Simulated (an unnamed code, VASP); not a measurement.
# Two plane-wave programs on In2O3

File POSCAR:

```
In2O3
1.0
    2.7539043404      1.5899674122      4.8534639886
   -2.7539043404      1.5899674122      4.8534639886
    0.0000000000     -3.1799348245      4.8534639886
In O
4 6
Direct
    0.6429176626      0.6429176626      0.6429176626
    0.8570823374      0.8570823374      0.8570823374
    0.3570823374      0.3570823374      0.3570823374
    0.1429176626      0.1429176626      0.1429176626
    0.0465924456      0.7500000000      0.4534075544
    0.7500000000      0.4534075544      0.0465924456
    0.4534075544      0.0465924456      0.7500000000
    0.9534075544      0.2500000000      0.5465924456
    0.5465924456      0.9534075544      0.2500000000
    0.2500000000      0.5465924456      0.9534075544
```

The input INCAR.step1:

```
SYSTEM = In2O3
ALGO     = Normal         ! electronic algorithm
EDIFF    = 1E-4           ! SCF threshold, eV
ENCUT    = 520            ! plane-wave cutoff, eV
GGA      = PE             ! functional
ISMEAR   = 0              ! smearing method
LASPH    = .True.         ! aspherical terms in the spheres
LCHARG   = .False.        ! write CHGCAR
LREAL    = .False.        ! projectors in reciprocal space
LWAVE    = .True.         ! write WAVECAR
NBANDS   = 55             ! bands
NELM     = 60             ! most SCF steps
PREC     = Accurate       ! precision mode
SIGMA    = 0.01           ! smearing width, eV
```

INCAR.step2

```
SYSTEM = In2O3
ALGO     = Normal         ! electronic algorithm
EDIFF    = 1E-6           ! SCF threshold, eV
ENCUT    = 520            ! plane-wave cutoff, eV
ISIF     = 2              ! what is computed and relaxed
ISMEAR   = 0              ! smearing method
ISTART   = 1            
LASPH    = .True.         ! aspherical terms in the spheres
LCHARG   = .False.        ! write CHGCAR
LMIXTAU  = .True.       
LREAL    = .False.        ! projectors in reciprocal space
LWAVE    = .False.        ! write WAVECAR
METAGGA  = R2SCAN         ! meta-GGA
NBANDS   = 55             ! bands
NELM     = 60             ! most SCF steps
PREC     = Accurate       ! precision mode
SIGMA    = 0.01           ! smearing width, eV
```

KPOINTS

```
k-points
0
Gamma
  6 6 6
  0 0 0
```

Input for the unnamed code:

```yaml
crystal:
  lattice:
    - [2.7539043404, 1.5899674122, 4.8534639886]
    - [-2.7539043404, 1.5899674122, 4.8534639886]
    - [0.0, -3.1799348245, 4.8534639886]
  atoms:
    - { symbol: In, position: [0.6429176626, 0.6429176626, 0.6429176626] }
    - { symbol: In, position: [0.8570823374, 0.8570823374, 0.8570823374] }
    - { symbol: In, position: [0.3570823374, 0.3570823374, 0.3570823374] }
    - { symbol: In, position: [0.1429176626, 0.1429176626, 0.1429176626] }
    - { symbol: O, position: [0.0465924456, 0.75, 0.4534075544] }
    - { symbol: O, position: [0.75, 0.4534075544, 0.0465924456] }
    - { symbol: O, position: [0.4534075544, 0.0465924456, 0.75] }
    - { symbol: O, position: [0.9534075544, 0.25, 0.5465924456] }
    - { symbol: O, position: [0.5465924456, 0.9534075544, 0.25] }
    - { symbol: O, position: [0.25, 0.5465924456, 0.9534075544] }
kpoints:
  mp_grid: { grid: [6, 6, 6] }
  band_path:
    path:
      - [0.0, 0.0, 0.0]
      - [0.5, 0.5, 0.5]
      - [0.7617879584, 0.2382120416, 0.5]
      - [0.5, -0.2382120416, 0.2382120416]
      - [0.5, 0.0, 0.0]
      - [0.3691060208, -0.3691060208, 0.0]
      - [0.6308939792, 0.0, 0.3691060208]
      - [0.5, 0.0, 0.5]
      - [0.0, 0.192708, -0.197917]
    npoints: 1
hamiltonian:
  xc: r2scan
scf:
  occupations: { method: fixed }
  n_extra_bands: 6
output:
  forces: true
  stress: true
  eigenvalues: true
```

Alike in both runs: task single point; functional r2SCAN; k mesh 6 × 6 × 6; no spin polarisation.

|  | VASP | unnamed code |
| --- | --- | --- |
| version | VASP 6.6.1 | unnamed code |
| potentials or method | VASP PAW PBE potentials, release 64 (In_d, O) | plane waves, PAW |
| plane-wave cutoff (eV) | 520 | 500 |
| occupations | gaussian, width 0.01 eV | fixed |
| valence electrons in the cell | 88 | 88 |

The unnamed code gave:

- gap on the k mesh at the Fermi level (eV): 1.80
- pressure (GPa): 0.0
- traceless stress, the component that is largest in VASP (GPa): 0.00
- rms of the force components (eV/Å): 0.002

Problem. What did VASP give for the same quantities?

Solution. gap on the k mesh at the Fermi level (eV): 1.81; pressure (GPa): 1.1; traceless stress, the component that is largest in VASP (GPa): -0.09; rms of the force components (eV/Å): 0.007.

VASP's potentials were made for PBE, not for r2SCAN. Atom by atom the forces differ by 0.008 eV/Å (rms over components).

Time and hardware:

|  | unnamed code | VASP |
| --- | --- | --- |
| wall time | 14 s | not given |
| run on | 4 threads | 1 core |
| processor | Intel Xeon at 2.5 GHz (Skylake/Cascade Lake) | Intel Xeon 6975P-C (Granite Rapids) |
| launch command | `dft run input.yaml --threads 4 --pin off --max-ram 6451MiB --backend cpu --events-out ev --progress --plain --runs-dir out` | `mpirun -np 1 vasp_std > vasp.out` |

Each run was timed once on a shared host, so it is rough. A time includes anything else that the run computed. The unnamed code was a development build. These times show the scale of the cost.
